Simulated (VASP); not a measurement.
# TiSi6Mo (P6/mmm) in VASP: single point with PBE

Aim: the single point of TiSi6Mo with PBE.

All numbers are computed with VASP 6.6.1; they aren't measurements. Logs are shortened: lines on timing, memory, paths and dates and some standing lists are left out, and cuts for length are marked.

## (1) The cell of the first run

It takes space group P6/mmm (No. 191, hexagonal). Conventional cell: a = 4.473 Å, b = 4.473 Å, c = 7.205 Å, α = 90.00°, β = 90.00°, γ = 120.00°. Ti (site symmetry 6/mmm) has 12 Si at 2.85 Å and 2 Mo at 3.60 Å within 3.8 Å. Si (site symmetry 3m) has 5 Si at 2.40 to 2.58 Å and 3 Ti at 2.85 Å within 3.2 Å. Within 3.2 Å of Si (site symmetry -6m2) lie 5 Si at 2.40 to 2.58 Å and 3 Mo at 2.58 Å. Mo (site symmetry 6/mmm) has 18 Si at 2.58 to 3.53 Å and 2 Ti at 3.60 Å within 3.7 Å.

The cell was generated, and may not be a known phase.

## (2) Single point, PBE

File INCAR:

```
PREC     = Accurate       # precision mode
ENCUT    = 500            # plane-wave cutoff, eV
EDIFF    = 1E-6           # SCF threshold, eV
ISMEAR   = 0              # smearing method
SIGMA    = 0.2            # smearing width, eV
LREAL    = F              # projectors in reciprocal space
LASPH    = T              # aspherical terms in the spheres
NELM     = 120            # most SCF steps
ALGO     = Normal         # electronic algorithm
ISIF     = 2              # what is computed and relaxed
LWAVE    = F              # write WAVECAR
LCHARG   = F              # write CHGCAR
GGA      = PE             # functional
NBANDS   = 35             # bands
GGA_COMPAT= F
```

File KPOINTS:

```
regular mesh
0
Gamma
  4 4 3
```

File POSCAR:

```
TiSi6Mo
1.0
    4.4725951527      0.0000000000      0.0000000000
   -2.2362975763      3.8733810230      0.0000000000
    0.0000000000      0.0000000000      7.2053183188
Ti Si Mo
1 6 1
Direct
    0.0000000000      0.0000000000      0.0000000000
    0.3333333333      0.6666666667      0.1668687588
    0.3333333333      0.6666666667      0.8331312412
    0.6666666667      0.3333333333      0.8331312412
    0.6666666667      0.3333333333      0.1668687588
    0.3333333333      0.6666666667      0.5000000000
    0.6666666667      0.3333333333      0.5000000000
    0.0000000000      0.0000000000      0.5000000000
```

Potentials or basis: VASP PAW PBE potentials, release 64 (Ti_sv, Si, Mo_sv).

Started as:

```
$ cat potpaw_PBE.64/Ti_sv/POTCAR potpaw_PBE.64/Si/POTCAR potpaw_PBE.64/Mo_sv/POTCAR > POTCAR
$ mpirun -np 1 vasp_std > vasp.out
```

OUTCAR:

```text
PREC = Accurate
   ENCUT = 500
   EDIFF = 1E-6
   ISMEAR = 0
   LREAL = F
   LASPH = T
   NELM = 120
   ISIF = 2
   GGA = PE

 ion  position               nearest neighbor table
   1  0.000  0.000  0.000-   2 2.85   3 2.85   4 2.85   5 2.85   2 2.85   3 2.85   4 2.85   5 2.85
                             4 2.85   5 2.85   2 2.85   3 2.85
   2  0.333  0.667  0.167-   6 2.40   3 2.40   5 2.58   5 2.58   5 2.58   1 2.85   1 2.85   1 2.85

   3  0.333  0.667  0.833-   6 2.40   2 2.40   4 2.58   4 2.58   4 2.58   1 2.85   1 2.85   1 2.85

   4  0.667  0.333  0.833-   7 2.40   5 2.40   3 2.58   3 2.58   3 2.58   1 2.85   1 2.85   1 2.85

   5  0.667  0.333  0.167-   7 2.40   4 2.40   2 2.58   2 2.58   2 2.58   1 2.85   1 2.85   1 2.85

   6  0.333  0.667  0.500-   2 2.40   3 2.40   7 2.58   8 2.58   7 2.58   8 2.58   8 2.58   7 2.58

   7  0.667  0.333  0.500-   4 2.40   5 2.40   6 2.58   8 2.58   6 2.58   8 2.58   8 2.58   6 2.58

   8  0.000  0.000  0.500-   6 2.58   7 2.58   6 2.58   7 2.58   7 2.58   6 2.58

  LATTYP: Found a hexagonal cell.
 ALAT       =     4.4725951527
 C/A-ratio  =     1.6109927397

  Lattice vectors:

 A1 = (   4.4725951527,   0.0000000000,   0.0000000000)
 A2 = (  -2.2362975763,   3.8733810230,   0.0000000000)
 A3 = (   0.0000000000,   0.0000000000,   7.2053183188)

Analysis of symmetry for initial positions (statically):
=====================================================================
 Subroutine PRICEL returns:
 Original cell was already a primitive cell.

 Routine SETGRP: Setting up the symmetry group for a
 hexagonal supercell.

 Subroutine GETGRP returns: Found 24 space group operations
 (whereof 24 operations were pure point group operations)
 out of a pool of 24 trial point group operations.

The static configuration has the point symmetry D_6h.

Analysis of symmetry for dynamics (positions and initial velocities):
=====================================================================
 Subroutine PRICEL returns:
 Original cell was already a primitive cell.

 Routine SETGRP: Setting up the symmetry group for a
 hexagonal supercell.

 Subroutine GETGRP returns: Found 24 space group operations
 (whereof 24 operations were pure point group operations)
 out of a pool of 24 trial point group operations.

The dynamic configuration has the point symmetry D_6h.

 Subroutine INISYM returns: Found 24 space group operations
 (whereof 24 operations are pure point group operations),
 and found     1 'primitive' translations

----------------------------------------------------------------------------------------

                                     Primitive cell

  volume of cell :     124.8254

  direct lattice vectors                    reciprocal lattice vectors
     4.472595153  0.000000000  0.000000000     0.223583840  0.129086190  0.000000000
    -2.236297576  3.873381023  0.000000000     0.000000000  0.258172381  0.000000000
     0.000000000  0.000000000  7.205318319     0.000000000  0.000000000  0.138786374

  length of vectors
     4.472595153  4.472595153  7.205318319     0.258172381  0.258172381  0.138786374

  position of ions in fractional coordinates (direct lattice)
     0.000000000  0.000000000  0.000000000
     0.333333333  0.666666667  0.166868759
     0.333333333  0.666666667  0.833131241
     0.666666667  0.333333333  0.833131241
     0.666666667  0.333333333  0.166868759
     0.333333333  0.666666667  0.500000000
     0.666666667  0.333333333  0.500000000
     0.000000000  0.000000000  0.500000000

  ion indices of the primitive-cell ions
   primitive index   ion index
                 1           1
                 2           2
                 3           3
                 4           4
                 5           5
                 6           6
                 7           7
                 8           8

----------------------------------------------------------------------------------------

 KPOINTS: regular mesh

Automatic generation of k-mesh.
 Grid dimensions read from file:
 generate k-points for:    4    4    3

 Generating k-lattice:

  Cartesian coordinates                     Fractional coordinates (reciprocal lattice)
     0.055895960  0.032271548  0.000000000     0.250000000 -0.000000000  0.000000000
     0.000000000  0.064543095  0.000000000     0.000000000  0.250000000  0.000000000
     0.000000000  0.000000000  0.046262125     0.000000000  0.000000000  0.333333333

  Length of vectors
     0.064543095  0.064543095  0.046262125

  Shift w.r.t. Gamma in fractional coordinates (k-lattice)
     0.000000000  0.000000000  0.000000000

 Subroutine IBZKPT returns following result:
 ===========================================

 Found      8 irreducible k-points:

 Following reciprocal coordinates:
            Coordinates               Weight
  0.000000  0.000000  0.000000      1.000000
  0.250000  0.000000  0.000000      6.000000
  0.500000  0.000000  0.000000      3.000000
  0.250000  0.250000  0.000000      6.000000
  0.000000  0.000000  0.333333      2.000000
  0.250000  0.000000  0.333333     12.000000
  0.500000  0.000000  0.333333      6.000000
  0.250000  0.250000  0.333333     12.000000
   k-points           NKPTS =      8   k-points in BZ     NKDIM =      8   number of bands    NBANDS=     35
   number of dos      NEDOS =    301   number of ions     NIONS =      8
   total plane-waves  NPLWV =  69984
   dimension x,y,z NGX =    36 NGY =   36 NGZ =   54
   dimension x,y,z NGXF=    72 NGYF=   72 NGZF=  108
   ions per type =               1   6   1
   NGX,Y,Z   is equivalent  to a cutoff of  13.38, 13.38, 12.46 a.u.
   NGXF,Y,Z  is equivalent  to a cutoff of  26.76, 26.76, 24.92 a.u.
 SYSTEM =  unknown system
   PREC   = accura    normal or accurate (medium, high low for compatibility)
   ISTART =      0    job   : 0-new  1-cont  2-samecut
   ICHARG =      2    charge: 1-file 2-atom 10-const
   ISPIN  =      1    spin polarized calculation?
   LNONCOLLINEAR =      F non collinear calculations
   LSORBIT =      F    spin-orbit coupling
   LASPH  =      T    aspherical Exc in radial PAW
   ENCUT  =  500.0 eV  36.75 Ry    6.06 a.u.   8.15  8.15 13.14*2*pi/ulx,y,z
   NELM   =    120;   NELMIN=  2; NELMDL= -5     # of ELM steps
   EDIFF  = 0.1E-05   stopping-criterion for ELM
   LREAL  =      F    real-space projection
   EDIFFG = 0.1E-04   stopping-criterion for IOM
   NSW    =      0    number of steps for IOM
   IBRION =     -1    ionic relax: 0-MD 1-quasi-New 2-CG
   NFREE  =      0    steps in history (QN), initial steepest desc. (CG)
   ISIF   =      2    stress and relaxation
   ISYM   =      2    0-nonsym 1-usesym 2-fastsym
   POTIM  = 0.5000    time-step for ionic-motion
   TEBEG  =    0.0;   TEEND  =   0.0 temperature during run
   PSTRESS=    0.0 pullay stress
   NELECT =      50.0000    total number of electrons
   NUPDOWN=      -1.0000    fix difference up-down
   EMIN   =  10.00;   EMAX   =-10.00  energy-range for DOS
   EFERMI =   0.00;   METHOD = LEGACY
   ISMEAR =     0;   SIGMA  =   0.20  broadening in eV -4-tet -1-fermi 0-gaus
   EFERMI_NEDOS =   21; number of points for ismear=-14 and -15
   IALGO  =     38    algorithm
   IMIX   =      4    mixing-type and parameters
     AMIX     =   0.40;   BMIX     =  1.00
     AMIX_MAG =   1.60;   BMIX_MAG =  1.00
  volume/ion in A,a.u.               =      15.60       105.30
  Fermi-wavevector in a.u.,A,eV,Ry     =   1.206787  2.280496 19.814628  1.456334
  Thomas-Fermi vector in A             =   2.342444
   LORBIT       =      0    0 simple, 1 ext, 2 COOP (PROOUT), +10 PAW based schemes
   GGA     = PE    functional components
   LHFCALC =     F    Hartree Fock is set to
   AEXX    =    0.0000 exact exchange contribution
   IVDW    =     0    specifies the selected vdW correction
   LEPSILON=     F    determine dielectric tensor
   LRPA    =     F    only Hartree local field effects (RPA)
 non-spin polarized calculation
 Gauss-broadening in eV      SIGMA  =   0.20
  energy-cutoff  :      500.00
  volume of cell :      124.83
 maximum number of plane-waves:      3188
 NGX is ok and might be reduce to    36

 number of electron      50.0000003 magnetization

 Free energy of the ion-electron system (eV)
  ---------------------------------------------------
  ext. energy  EPLUGINS =         0.00000000
  ---------------------------------------------------
  free energy    TOTEN  =       -48.91743143 eV

  energy without entropy =      -48.73380103  energy(sigma->0) =      -48.82561623

 E-fermi :   9.3119     XC(G=0): -11.2489

 val. band max:        9.3002866976   @ k =   0.5000   0.0000   0.0000
 cond. band min:       9.3275165316   @ k =   0.2500   0.2500   0.3333
 fundamental gap:      0.0272298340
 Fermi energy:         9.3119390622

 k-point     1 :       0.0000    0.0000    0.0000
  band No.  band energies     occupation
      1     -51.4441      2.00000
      2     -47.8025      2.00000
      3     -25.6785      2.00000
      4     -25.5183      2.00000
      5     -25.5183      2.00000
      6     -24.1810      2.00000
[... 27 lines left out ...]
     34      11.6301      0.00000
     35      13.7086      0.00000

 k-point     2 :       0.2500    0.0000    0.0000
  band No.  band energies     occupation
      1     -51.4440      2.00000
      2     -47.8024      2.00000
      3     -25.6780      2.00000
      4     -25.5249      2.00000
      5     -25.5198      2.00000
      6     -24.1805      2.00000
[... 27 lines left out ...]
     34      12.1928      0.00000
     35      12.7200      0.00000
[... 188 lines left out ...]
     34      12.9489      0.00000
     35      14.1068      0.00000

 k-point     8 :       0.2500    0.2500    0.3333
  band No.  band energies     occupation
      1     -51.4438      2.00000
      2     -47.8023      2.00000
      3     -25.6773      2.00000
      4     -25.5289      2.00000
      5     -25.5238      2.00000
      6     -24.1803      2.00000
[... 27 lines left out ...]
     34      12.6495      0.00000
     35      13.5618      0.00000

------------------------ aborting loop because EDIFF is reached ----------------------------------------

  FORCE on cell =-STRESS in cart. coord.  units (eV):
  Direction    XX          YY          ZZ          XY          YZ          ZX
  --------------------------------------------------------------------------------------
  -------------------------------------------------------------------------------------
  Total       -0.0417204     -0.0417204      0.0212665     -0.0000000     -0.0000000      0.0000000
  in kB       -0.5354960     -0.5354960      0.2729632     -0.0000000     -0.0000000      0.0000000
  external PRESSURE =      -0.2660096 kB  Pullay stress =       0.0000000 kB

 VOLUME and BASIS-vectors are now :
 -----------------------------------------------------------------------------
  energy-cutoff  :      500.00
  volume of cell :      124.83
      direct lattice vectors                 reciprocal lattice vectors
     4.472595153  0.000000000  0.000000000     0.223583840  0.129086190  0.000000000
    -2.236297576  3.873381023  0.000000000     0.000000000  0.258172381  0.000000000
     0.000000000  0.000000000  7.205318319     0.000000000  0.000000000  0.138786374

 POSITION                                       TOTAL-FORCE (eV/Angst)
 -----------------------------------------------------------------------------------
      0.00000      0.00000      0.00000         0.000000     -0.000000      0.000000
     -0.00000      2.58225      1.20234         0.000000     -0.000000     -0.003304
     -0.00000      2.58225      6.00298         0.000000      0.000000      0.003304
      2.23630      1.29113      6.00298         0.000000      0.000000      0.003304
      2.23630      1.29113      1.20234        -0.000000     -0.000000     -0.003304
     -0.00000      2.58225      3.60266         0.000000     -0.000000      0.000000
      2.23630      1.29113      3.60266        -0.000000      0.000000      0.000000
      0.00000      0.00000      3.60266         0.000000     -0.000000      0.000000
 -----------------------------------------------------------------------------------
    total drift:                                0.000000     -0.000000      0.000000

  FREE ENERGIE OF THE ION-ELECTRON SYSTEM (eV)
  ---------------------------------------------------
  free  energy   TOTEN  =       -48.9174314322 eV

  energy  without entropy=      -48.7338010345  energy(sigma->0) =      -48.82561623
```

Wall time 47 s (1 thread of Intel Xeon 8481C, shared host); peak memory 0.26 GiB.

What came out:

```yaml
Free_energy: -48.9174 eV
Pressure: 0.0 GPa
Largest_force: 0.003 eV/Å
Band_gap_on_the_k_mesh: zero (bands 25 and 26 overlap by 0.64 eV)
```

Forces in eV/Å, atoms in the order of the input:
```
Ti   0.000  0.000  0.000
Si   0.000  0.000 -0.003
Si   0.000  0.000  0.003
Si   0.000  0.000  0.003
Si   0.000  0.000 -0.003
Si   0.000  0.000  0.000
Si   0.000  0.000  0.000
Mo   0.000  0.000  0.000
```

Stress tensor (GPa, compression positive):
```
-0.05  0.00  0.00
 0.00 -0.05  0.00
 0.00  0.00  0.03
```

Levels at points of the mesh, in eV from the Fermi level:
```tsv
k point	band 22	band 23	band 24	band 25	band 26	band 27	band 28	band 29
(0.00, 0.00, 0.00)	-1.57	-1.45	-1.45	-0.62	-0.62	0.31	0.31	0.90
(0.50, 0.00, 0.00)	-1.11	-0.86	-0.68	-0.10	-0.01	0.22	0.96	1.28
```

Caveat: the k points lie up to 0.41 Å⁻¹ apart, too coarse for converged energies and pressures of a metal.

The gap in the log of VASP goes by the Fermi energy; the results here count the filled bands.